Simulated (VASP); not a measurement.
# InP in VASP: further runs

Aim: see how the results for InP move with the level of theory and the settings. Levels: r2SCAN, PBE. Tasks: single point.

Program: VASP 6.6.1. These are calculated values, not measurements. Logs are shortened: lines on timing, memory, paths and dates and some standing lists are left out, and cuts for length are marked.

## (1) The cell of the first run

It takes space group I-4m2 (No. 119, tetragonal). Conventional cell: a = 4.177 Å, b = 4.177 Å, c = 6.055 Å, α = 90.00°, β = 90.00°, γ = 90.00°. In (site symmetry -4m2) has 4 P at 2.58 Å within 3.4 Å. P (site symmetry -4m2) has 4 In at 2.58 Å within 3.4 Å.

## (2) Single point, r2SCAN (uniaxial x strain +2.5%)

The input, POSCAR:

```
InP
1.0
    0.0000000000      2.9537876469      2.9537876469
    3.0276323381      0.0000000000      2.9537876469
    3.0276323381      2.9537876469      0.0000000000
In P
1 1
Direct
    0.0000000000      0.0000000000      0.0000000000
    0.2500000000      0.2500000000      0.2500000000
```

The input, INCAR.step1:

```
SYSTEM = InP
PREC     = Accurate       ! precision mode
ENCUT    = 520            ! plane-wave cutoff, eV
ISMEAR   = 0              ! smearing method
SIGMA    = 0.01           ! smearing width, eV
LREAL    = .False.        ! projectors in reciprocal space
LASPH    = .True.         ! aspherical terms in the spheres
NELM     = 60             ! most SCF steps
NBANDS   = 16             ! bands
GGA      = PE             ! functional
ALGO     = Normal         ! electronic algorithm
EDIFF    = 1E-4           ! SCF threshold, eV
LWAVE    = .True.         ! write WAVECAR
LCHARG   = .False.        ! write CHGCAR
```

The input, INCAR.step2:

```
SYSTEM = InP
PREC     = Accurate       ! precision mode
ENCUT    = 520            ! plane-wave cutoff, eV
EDIFF    = 1E-6           ! SCF threshold, eV
ISMEAR   = 0              ! smearing method
SIGMA    = 0.01           ! smearing width, eV
LREAL    = .False.        ! projectors in reciprocal space
LASPH    = .True.         ! aspherical terms in the spheres
NELM     = 60             ! most SCF steps
ALGO     = Normal         ! electronic algorithm
ISIF     = 2              ! what is computed and relaxed
LWAVE    = .False.        ! write WAVECAR
LCHARG   = .True.         ! write CHGCAR
METAGGA  = R2SCAN         ! meta-GGA
LMIXTAU  = .True.       
LELF     = .True.         ! ELF
LVHAR    = .True.       
NBANDS   = 16             ! bands
ISTART   = 1
```

The input, KPOINTS:

```
regular mesh
0
Gamma
  8 8 8
  0 0 0
```

Potentials or basis: VASP PAW PBE potentials, release 64 (In_d, P).

Launch:

```sh
> cat potpaw_PBE.64/In_d/POTCAR potpaw_PBE.64/P/POTCAR > POTCAR
> cp INCAR.step1 INCAR
> mpirun -np 1 vasp_std > vasp.out
> cp INCAR.step2 INCAR
> mpirun -np 1 vasp_std > vasp.out
```

OUTCAR:

```text
SYSTEM = InP
   PREC = Accurate
   ENCUT = 520
   EDIFF = 1E-6
   ISMEAR = 0
   LREAL = .False.
   LASPH = .True.
   NELM = 60
   ISIF = 2
   METAGGA = R2SCAN
   ISTART = 1

 ion  position               nearest neighbor table
   1  0.000  0.000  0.000-   2 2.58   2 2.58   2 2.58   2 2.58
   2  0.250  0.250  0.250-   1 2.58   1 2.58   1 2.58   1 2.58

  LATTYP: Found a body centered tetragonal cell.
 ALAT       =     4.1772865506
 C/A-ratio  =     1.4495689014

  Lattice vectors:

 A1 = (   3.0276323381,   0.0000000000,   2.9537876469)
 A2 = (   3.0276323381,   0.0000000000,  -2.9537876469)
 A3 = (  -3.0276323381,   2.9537876469,   0.0000000000)

Analysis of symmetry for initial positions (statically):
=====================================================================
 Subroutine PRICEL returns:
 Original cell was already a primitive cell.

 Routine SETGRP: Setting up the symmetry group for a
 body centered tetragonal supercell.

 Subroutine GETGRP returns: Found  8 space group operations
 (whereof  8 operations were pure point group operations)
 out of a pool of 16 trial point group operations.

The static configuration has the point symmetry D_2d.

Analysis of symmetry for dynamics (positions and initial velocities):
=====================================================================
 Subroutine PRICEL returns:
 Original cell was already a primitive cell.

 Routine SETGRP: Setting up the symmetry group for a
 body centered tetragonal supercell.

 Subroutine GETGRP returns: Found  8 space group operations
 (whereof  8 operations were pure point group operations)
 out of a pool of 16 trial point group operations.

The dynamic configuration has the point symmetry D_2d.

 Subroutine INISYM returns: Found  8 space group operations
 (whereof  8 operations are pure point group operations),
 and found     1 'primitive' translations

----------------------------------------------------------------------------------------

                                     Primitive cell

  volume of cell :      52.8313

  direct lattice vectors                    reciprocal lattice vectors
     0.000000000  2.953787647  2.953787647    -0.165145547  0.169274186  0.169274186
     3.027632338  0.000000000  2.953787647     0.165145547 -0.169274186  0.169274186
     3.027632338  2.953787647  0.000000000     0.165145547  0.169274186 -0.169274186

  length of vectors
     4.177286551  4.229824942  4.229824942     0.290827358  0.290827358  0.290827358

  position of ions in fractional coordinates (direct lattice)
     0.000000000  0.000000000  0.000000000
     0.250000000  0.250000000  0.250000000

  ion indices of the primitive-cell ions
   primitive index   ion index
                 1           1
                 2           2

----------------------------------------------------------------------------------------

 KPOINTS: regular mesh

Automatic generation of k-mesh.
 Grid dimensions read from file:
 generate k-points for:    8    8    8

 Generating k-lattice:

  Cartesian coordinates                     Fractional coordinates (reciprocal lattice)
    -0.020643193  0.021159273  0.021159273     0.125000000  0.000000000  0.000000000
     0.020643193 -0.021159273  0.021159273     0.000000000  0.125000000  0.000000000
     0.020643193  0.021159273 -0.021159273     0.000000000  0.000000000  0.125000000

  Length of vectors
     0.036353420  0.036353420  0.036353420

  Shift w.r.t. Gamma in fractional coordinates (k-lattice)
     0.000000000  0.000000000  0.000000000

 Subroutine IBZKPT returns following result:
 ===========================================

 Found     59 irreducible k-points:

 Following reciprocal coordinates:
            Coordinates               Weight
  0.000000  0.000000  0.000000      1.000000
  0.125000  0.000000  0.000000      8.000000
  0.250000  0.000000  0.000000      8.000000
  0.375000 -0.000000 -0.000000      8.000000
  0.500000  0.000000  0.000000      4.000000
  0.125000  0.125000  0.000000      4.000000
[... 16 lines left out ...]
  0.250000  0.125000  0.125000      4.000000
  0.375000  0.125000  0.125000      8.000000
 [... further k-points ...]
   k-points           NKPTS =     59   k-points in BZ     NKDIM =     59   number of bands    NBANDS=     16
   number of dos      NEDOS =    301   number of ions     NIONS =      2
   total plane-waves  NPLWV =  32768
   dimension x,y,z NGX =    32 NGY =   32 NGZ =   32
   dimension x,y,z NGXF=    64 NGYF=   64 NGZF=   64
   ions per type =               1   1
   NGX,Y,Z   is equivalent  to a cutoff of  12.74, 12.58, 12.58 a.u.
   NGXF,Y,Z  is equivalent  to a cutoff of  25.47, 25.15, 25.15 a.u.
 SYSTEM =  InP
   PREC   = accura    normal or accurate (medium, high low for compatibility)
   ISTART =      1    job   : 0-new  1-cont  2-samecut
   ICHARG =      0    charge: 1-file 2-atom 10-const
   ISPIN  =      1    spin polarized calculation?
   LNONCOLLINEAR =      F non collinear calculations
   LSORBIT =      F    spin-orbit coupling
   LASPH  =      T    aspherical Exc in radial PAW
   ENCUT  =  520.0 eV  38.22 Ry    6.18 a.u.   7.77  7.86  7.86*2*pi/ulx,y,z
   NELM   =     60;   NELMIN=  2; NELMDL=  0     # of ELM steps
   EDIFF  = 0.1E-05   stopping-criterion for ELM
   LREAL  =      F    real-space projection
   EDIFFG = 0.1E-04   stopping-criterion for IOM
   NSW    =      0    number of steps for IOM
   IBRION =     -1    ionic relax: 0-MD 1-quasi-New 2-CG
   NFREE  =      0    steps in history (QN), initial steepest desc. (CG)
   ISIF   =      2    stress and relaxation
   ISYM   =      2    0-nonsym 1-usesym 2-fastsym
   POTIM  = 0.5000    time-step for ionic-motion
   TEBEG  =    0.0;   TEEND  =   0.0 temperature during run
   PSTRESS=    0.0 pullay stress
   NELECT =      18.0000    total number of electrons
   NUPDOWN=      -1.0000    fix difference up-down
   EMIN   =  10.00;   EMAX   =-10.00  energy-range for DOS
   EFERMI =   0.00;   METHOD = LEGACY
   ISMEAR =     0;   SIGMA  =   0.01  broadening in eV -4-tet -1-fermi 0-gaus
   EFERMI_NEDOS =   21; number of points for ismear=-14 and -15
   IALGO  =     38    algorithm
   IMIX   =      4    mixing-type and parameters
     AMIX     =   0.40;   BMIX     =  1.00
     AMIX_MAG =   1.60;   BMIX_MAG =  1.00
  volume/ion in A,a.u.               =      26.42       178.26
  Fermi-wavevector in a.u.,A,eV,Ry     =   1.143409  2.160731 17.788055  1.307385
  Thomas-Fermi vector in A             =   2.280105
   LORBIT       =      0    0 simple, 1 ext, 2 COOP (PROOUT), +10 PAW based schemes
   METAGGA = R2SCAN    functional components
   LHFCALC =     F    Hartree Fock is set to
   AEXX    =    0.0000 exact exchange contribution
   IVDW    =     0    specifies the selected vdW correction
   LEPSILON=     F    determine dielectric tensor
   LRPA    =     F    only Hartree local field effects (RPA)
 non-spin polarized calculation
 Gauss-broadening in eV      SIGMA  =   0.01
  energy-cutoff  :      520.00
  volume of cell :       52.83
 maximum number of plane-waves:      1435
   NGX = 15   NGY = 15   NGZ = 15

 number of electron      18.0000003 magnetization

 Free energy of the ion-electron system (eV)
  ---------------------------------------------------
  ext. energy  EPLUGINS =         0.00000000
  ---------------------------------------------------
  free energy    TOTEN  =       -32.28703235 eV

  energy without entropy =      -32.28703235  energy(sigma->0) =      -32.28703235

 E-fermi :   4.6256     XC(G=0):  -9.6566

 val. band max:        4.5339982695   @ k =   0.0000   0.0000   0.0000
 cond. band min:       5.3748048849   @ k =   0.0000   0.0000   0.0000
 fundamental gap:      0.8408066155
 Fermi energy:         4.6255696705

 k-point     1 :       0.0000    0.0000    0.0000
  band No.  band energies     occupation
      1     -10.0858      2.00000
      2     -10.0750      2.00000
      3     -10.0750      2.00000
      4      -9.9272      2.00000
      5      -9.9226      2.00000
      6      -7.1745      2.00000
[... 8 lines left out ...]
     15      14.1399      0.00000
     16      14.5306      0.00000

 k-point     2 :       0.1250    0.0000    0.0000
  band No.  band energies     occupation
      1     -10.0969      2.00000
      2     -10.0743      2.00000
      3     -10.0682      2.00000
      4      -9.9274      2.00000
      5      -9.9220      2.00000
      6      -7.0004      2.00000
[... 8 lines left out ...]
     15      13.8536      0.00000
     16      14.1794      0.00000

 k-point     3 :       0.2500    0.0000    0.0000
  band No.  band energies     occupation
      1     -10.1363      2.00000
      2     -10.0601      2.00000
      3     -10.0536      2.00000
      4      -9.9262      2.00000
      5      -9.9187      2.00000
      6      -6.5171      2.00000
[... 8 lines left out ...]
     15      13.5472      0.00000
     16      14.0524      0.00000

 k-point     4 :       0.3750   -0.0000   -0.0000
  band No.  band energies     occupation
      1     -10.1740      2.00000
      2     -10.0482      2.00000
      3     -10.0418      2.00000
      4      -9.9219      2.00000
      5      -9.9121      2.00000
      6      -5.8818      2.00000
[... 8 lines left out ...]
     15      14.4081      0.00000
     16      14.5050      0.00000

 k-point     5 :       0.5000    0.0000    0.0000
  band No.  band energies     occupation
      1     -10.1890      2.00000
      2     -10.0443      2.00000
      3     -10.0379      2.00000
      4      -9.9191      2.00000
      5      -9.9083      2.00000
      6      -5.5301      2.00000
[... 8 lines left out ...]
     15      15.5260      0.00000
     16      15.6788      0.00000

 k-point     6 :       0.1250    0.1250    0.0000
  band No.  band energies     occupation
      1     -10.1060      2.00000
      2     -10.0713      2.00000
      3     -10.0621      2.00000
      4      -9.9319      2.00000
      5      -9.9184      2.00000
      6      -6.9395      2.00000
[... 8 lines left out ...]
     15      14.3377      0.00000
     16      14.6313      0.00000
[... 267 lines left out ...]
 k-point    21 :       0.5000    0.5000    0.0000
  band No.  band energies     occupation
      1     -10.2526      2.00000
      2      -9.9854      2.00000
      3      -9.9821      2.00000
      4      -9.9718      2.00000
      5      -9.8901      2.00000
      6      -4.8799      2.00000
[... 8 lines left out ...]
     15      15.7211      0.00000
     16      16.7217      0.00000

 k-point    22 :       0.0000    0.1250    0.1250
  band No.  band energies     occupation
      1     -10.1150      2.00000
      2     -10.0618      2.00000
      3     -10.0618      2.00000
      4      -9.9269      2.00000
      5      -9.9229      2.00000
      6      -6.9495      2.00000
[... 8 lines left out ...]
     15      14.5034      0.00000
     16      14.6741      0.00000

 k-point    23 :       0.2500    0.1250    0.1250
  band No.  band energies     occupation
      1     -10.1210      2.00000
      2     -10.0627      2.00000
      3     -10.0606      2.00000
      4      -9.9315      2.00000
      5      -9.9174      2.00000
      6      -6.7167      2.00000
[... 8 lines left out ...]
     15      13.8583      0.00000
     16      15.0867      0.00000

 k-point    24 :       0.3750    0.1250    0.1250
  band No.  band energies     occupation
      1     -10.1592      2.00000
      2     -10.0481      2.00000
      3     -10.0450      2.00000
      4      -9.9312      2.00000
      5      -9.9131      2.00000
      6      -6.1680      2.00000
[... 8 lines left out ...]
     15      14.5665      0.00000
     16      15.1947      0.00000

 [... further k-points ...]
[... 5 lines left out ...]
  --------------------------------------------------------------------------------------
  -------------------------------------------------------------------------------------
  Total       -0.8275263     -0.4390848     -0.4390848      0.0000000      0.0000000      0.0000000
  in kB      -25.0957810    -13.3158003    -13.3158003      0.0000000      0.0000000      0.0000000
  external PRESSURE =     -17.2424605 kB  Pullay stress =       0.0000000 kB

 VOLUME and BASIS-vectors are now :
 -----------------------------------------------------------------------------
  energy-cutoff  :      520.00
  volume of cell :       52.83
      direct lattice vectors                 reciprocal lattice vectors
     0.000000000  2.953787647  2.953787647    -0.165145547  0.169274186  0.169274186
     3.027632338  0.000000000  2.953787647     0.165145547 -0.169274186  0.169274186
     3.027632338  2.953787647  0.000000000     0.165145547  0.169274186 -0.169274186

 POSITION                                       TOTAL-FORCE (eV/Angst)
 -----------------------------------------------------------------------------------
      0.00000      0.00000      0.00000         0.000000      0.000000      0.000000
      1.51382      1.47689      1.47689        -0.000000     -0.000000     -0.000000
 -----------------------------------------------------------------------------------
    total drift:                                0.000003     -0.000005     -0.000005

  FREE ENERGIE OF THE ION-ELECTRON SYSTEM (eV)
  ---------------------------------------------------
  free  energy   TOTEN  =       -32.2870323471 eV

  energy  without entropy=      -32.2870323471  energy(sigma->0) =      -32.28703235
```

It took 48 s on 1 thread of Intel Xeon 6975P-C (Granite Rapids), shared host; peak memory 0.21 GiB.

What came out:

```
Free energy            : -32.2870 eV
Pressure               : -1.7 GPa
Band gap on the k mesh : 0.84 eV, direct
```

Caveat: the cell differs from its parent crystal (uniaxial x strain +2.5%); the PAW data sets were made with another functional, which shifts forces and pressure a little; spin-orbit coupling is left out, which moves the levels of the heavy elements.

[end of part 1 of 2]
